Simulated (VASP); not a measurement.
# Si2BiTe5 (F-43m) in VASP: single point with PBE

Aim: the single point of Si2BiTe5 with PBE.

Program: VASP 6.6.1. These are calculated values, not measurements. Logs are shortened: lines on timing, memory, paths and dates and some standing lists are left out, and cuts for length are marked.

### Step 1. The cell of the first run

Symmetry: F-43m, No. 216, cubic system. The conventional cell has a = 11.511 Å, b = 11.511 Å, c = 11.511 Å, α = 90.00°, β = 90.00°, γ = 90.00°. Si (site symmetry -43m) has 4 Te at 2.49 Å within 3.3 Å. Si (site symmetry -43m) has 4 Te at 2.49 Å within 3.3 Å. Within 3.3 Å of Te (site symmetry 3m) lie 2 Si at 2.49 Å.

The cell was generated, and may not be a known phase.

### Step 2. Single point, PBE

Input file INCAR:

```
SYSTEM = Si2BiTe5
ALGO = Normal
EDIFF = 1E-6
ENCUT = 500
GGA = PE
GGA_COMPAT = .False.
ISIF = 2
ISMEAR = 0
LASPH = .True.
LCHARG = .True.
LELF = .True.
LREAL = .False.
LVHAR = .True.
LWAVE = .False.
NBANDS = 36
NELM = 120
PREC = Accurate
SIGMA = 0.2
```

Input file KPOINTS:

```
k-points
0
Gamma
  3 3 3
  0 0 0
```

Input file POSCAR:

```
Si2BiTe5
1.0
    0.0000000000      5.7554130738      5.7554130738
    5.7554130738      0.0000000000      5.7554130738
    5.7554130738      5.7554130738      0.0000000000
Si Bi Te
2 1 5
Direct
    0.5000000000      0.5000000000      0.5000000000
    0.7500000000      0.7500000000      0.7500000000
    0.2500000000      0.2500000000      0.2500000000
    0.6250041719      0.6250041719      0.6250041719
    0.6250041719      0.6250041719      0.1249874842
    0.6250041719      0.1249874842      0.6250041719
    0.1249874842      0.6250041719      0.6250041719
    0.0000000000      0.0000000000      0.0000000000
```

Potentials or basis: VASP PAW PBE potentials, release 64 (Si, Bi_d, Te).

Run with:

```sh
cat potpaw_PBE.64/Si/POTCAR potpaw_PBE.64/Bi_d/POTCAR potpaw_PBE.64/Te/POTCAR > POTCAR
mpirun -np 1 vasp_std > vasp.out
```

OUTCAR:

```text
SYSTEM = Si2BiTe5
   EDIFF = 1E-6
   ENCUT = 500
   GGA = PE
   ISIF = 2
   ISMEAR = 0
   LASPH = .True.
   LREAL = .False.
   NELM = 120
   PREC = Accurate

 ion  position               nearest neighbor table
   1  0.500  0.500  0.500-   4 2.49   5 2.49   6 2.49   7 2.49
   2  0.750  0.750  0.750-   5 2.49   6 2.49   7 2.49   4 2.49
   3  0.250  0.250  0.250-
   4  0.625  0.625  0.625-   2 2.49   1 2.49
   5  0.625  0.625  0.125-   2 2.49   1 2.49
   6  0.625  0.125  0.625-   2 2.49   1 2.49
   7  0.125  0.625  0.625-   2 2.49   1 2.49
   8  0.000  0.000  0.000-

  LATTYP: Found a face centered cubic cell.
 ALAT       =    11.5108261476

  Lattice vectors:

 A1 = (   0.0000000000,   5.7554130738,   5.7554130738)
 A2 = (   5.7554130738,   0.0000000000,   5.7554130738)
 A3 = (   5.7554130738,   5.7554130738,   0.0000000000)

Analysis of symmetry for initial positions (statically):
=====================================================================
 Subroutine PRICEL returns:
 Original cell was already a primitive cell.

 Routine SETGRP: Setting up the symmetry group for a
 face centered cubic supercell.

 Subroutine GETGRP returns: Found 24 space group operations
 (whereof 24 operations were pure point group operations)
 out of a pool of 48 trial point group operations.

The static configuration has the point symmetry T_d .

Analysis of symmetry for dynamics (positions and initial velocities):
=====================================================================
 Subroutine PRICEL returns:
 Original cell was already a primitive cell.

 Routine SETGRP: Setting up the symmetry group for a
 face centered cubic supercell.

 Subroutine GETGRP returns: Found 24 space group operations
 (whereof 24 operations were pure point group operations)
 out of a pool of 48 trial point group operations.

The dynamic configuration has the point symmetry T_d .

 Subroutine INISYM returns: Found 24 space group operations
 (whereof 24 operations are pure point group operations),
 and found     1 'primitive' translations

----------------------------------------------------------------------------------------

                                     Primitive cell

[... 81 lines left out ...]
   EDIFF  = 0.1E-05   stopping-criterion for ELM
   LREAL  =      F    real-space projection
   EDIFFG = 0.1E-04   stopping-criterion for IOM
   NSW    =      0    number of steps for IOM
   IBRION =     -1    ionic relax: 0-MD 1-quasi-New 2-CG
   NFREE  =      0    steps in history (QN), initial steepest desc. (CG)
   ISIF   =      2    stress and relaxation
   ISYM   =      2    0-nonsym 1-usesym 2-fastsym
   POTIM  = 0.5000    time-step for ionic-motion
   TEBEG  =    0.0;   TEEND  =   0.0 temperature during run
   PSTRESS=    0.0 pullay stress
   NELECT =      53.0000    total number of electrons
   NUPDOWN=      -1.0000    fix difference up-down
   EMIN   =  10.00;   EMAX   =-10.00  energy-range for DOS
   EFERMI =   0.00;   METHOD = LEGACY
   ISMEAR =     0;   SIGMA  =   0.20  broadening in eV -4-tet -1-fermi 0-gaus
   EFERMI_NEDOS =   21; number of points for ismear=-14 and -15
   IALGO  =     38    algorithm
   IMIX   =      4    mixing-type and parameters
     AMIX     =   0.40;   BMIX     =  1.00
     AMIX_MAG =   1.60;   BMIX_MAG =  1.00
  volume/ion in A,a.u.               =      47.66       321.64
  Fermi-wavevector in a.u.,A,eV,Ry     =   0.848035  1.602553  9.784805  0.719163
  Thomas-Fermi vector in A             =   1.963635
   LORBIT       =      0    0 simple, 1 ext, 2 COOP (PROOUT), +10 PAW based schemes
   GGA     = PE    functional components
   LHFCALC =     F    Hartree Fock is set to
   AEXX    =    0.0000 exact exchange contribution
   IVDW    =     0    specifies the selected vdW correction
   LEPSILON=     F    determine dielectric tensor
   LRPA    =     F    only Hartree local field effects (RPA)
 non-spin polarized calculation
 Gauss-broadening in eV      SIGMA  =   0.20
  energy-cutoff  :      500.00
  volume of cell :      381.29
 maximum number of plane-waves:      9721
   NGX = 29   NGY = 29   NGZ = 29

 number of electron      52.9999995 magnetization

 Free energy of the ion-electron system (eV)
  ---------------------------------------------------
  ext. energy  EPLUGINS =         0.00000000
  ---------------------------------------------------
  free energy    TOTEN  =       -22.47784845 eV

  energy without entropy =      -22.16498315  energy(sigma->0) =      -22.32141580

 E-fermi :   1.4920     XC(G=0):  -7.2449

 val. band max:        1.4893059530   @ k =  -0.3333   0.3333   0.0000
 cond. band min:       1.5167057396   @ k =   0.3333   0.0000   0.0000
 fundamental gap:      0.0273997866
 Fermi energy:         1.4920066971

 k-point     1 :       0.0000    0.0000    0.0000
  band No.  band energies     occupation
      1     -21.7176      2.00000
      2     -21.7176      2.00000
      3     -21.7169      2.00000
      4     -21.7169      2.00000
      5     -21.7169      2.00000
      6     -10.8169      2.00000
[... 145 lines left out ...]
     35       6.1016      0.00000
     36       6.3893      0.00000

------------------------ aborting loop because EDIFF is reached ----------------------------------------

  FORCE on cell =-STRESS in cart. coord.  units (eV):
  Direction    XX          YY          ZZ          XY          YZ          ZX
  --------------------------------------------------------------------------------------
  -------------------------------------------------------------------------------------
  Total        0.8568311      0.8568311      0.8568311      0.0000000      0.0000000     -0.0000000
  in kB        3.6003632      3.6003632      3.6003632      0.0000000      0.0000000     -0.0000000
  external PRESSURE =       3.6003632 kB  Pullay stress =       0.0000000 kB

 VOLUME and BASIS-vectors are now :
 -----------------------------------------------------------------------------
  energy-cutoff  :      500.00
  volume of cell :      381.29
      direct lattice vectors                 reciprocal lattice vectors
     0.000000000  5.755413074  5.755413074    -0.086874738  0.086874738  0.086874738
     5.755413074  0.000000000  5.755413074     0.086874738 -0.086874738  0.086874738
     5.755413074  5.755413074  0.000000000     0.086874738  0.086874738 -0.086874738

 POSITION                                       TOTAL-FORCE (eV/Angst)
 -----------------------------------------------------------------------------------
      5.75541      5.75541      5.75541        -0.000000     -0.000000      0.000000
      8.63312      8.63312      8.63312         0.000000      0.000000      0.000000
      2.87771      2.87771      2.87771         0.000000      0.000000      0.000000
      7.19431      7.19431      7.19431        -0.009644     -0.009644     -0.009644
      4.31651      4.31651      7.19431         0.009644      0.009644     -0.009644
      4.31651      7.19431      4.31651         0.009644     -0.009644      0.009644
      7.19431      4.31651      4.31651        -0.009644      0.009644      0.009644
      0.00000      0.00000      0.00000         0.000000      0.000000      0.000000
 -----------------------------------------------------------------------------------
    total drift:                                0.000000      0.000000      0.000000

  FREE ENERGIE OF THE ION-ELECTRON SYSTEM (eV)
  ---------------------------------------------------
  free  energy   TOTEN  =       -22.4778484540 eV

  energy  without entropy=      -22.1649831538  energy(sigma->0) =      -22.32141580
```

OSZICAR:

```text
N       E                     dE             d eps       ncg     rms          rms(c)
DAV:   1     0.317881592537E+03    0.31788E+03   -0.19146E+04   304   0.112E+03
DAV:   2     0.676902145707E+01   -0.31111E+03   -0.30174E+03   360   0.226E+02
DAV:   3    -0.236878684768E+02   -0.30457E+02   -0.29974E+02   336   0.825E+01
[... 12 lines left out ...]
DAV:  16    -0.224778680752E+02    0.88538E-04   -0.84118E-04   316   0.278E-02    0.349E-02
DAV:  17    -0.224778523897E+02    0.15685E-04   -0.16985E-04   288   0.150E-02    0.150E-02
DAV:  18    -0.224778503001E+02    0.20897E-05   -0.24593E-06   252   0.389E-03    0.102E-02
DAV:  19    -0.224778483885E+02    0.19115E-05   -0.62307E-06   192   0.239E-03    0.777E-04
DAV:  20    -0.224778484540E+02   -0.65497E-07   -0.15413E-07   168   0.131E-03
   1 F= -.22477848E+02 E0= -.22321416E+02  d E =-.312865E+00
```

stdout:

```text
POSCAR found type information on POSCAR SiBiTe
 POSCAR found :  3 types and       8 ions
 scaLAPACK will be used
 LDA part: xc-table for (Slater+PW92), standard interpolation
 POSCAR, INCAR and KPOINTS ok, starting setup
 FFT: planning ... GRIDC
 FFT: planning ... GRID_SOFT
 FFT: planning ... GRID
 WAVECAR not read
 entering main loop
```

Wall time 3.1 min (1 thread of Intel Xeon (Emerald Rapids), shared host); peak memory 0.48 GiB.

Results:

```yaml
Free_energy: -22.4778 eV
Pressure: 0.4 GPa
Band_gap_on_the_k_mesh: zero (an odd number of electrons rules out a gap without spin polarisation)
```

Caveat: spin-orbit coupling is left out, which moves the levels of the heavy elements; an odd number of electrons without spin polarisation forces a metal; a magnetic or distorted state may lie lower.

The gap in the log of VASP goes by the Fermi energy; the results here count the filled bands.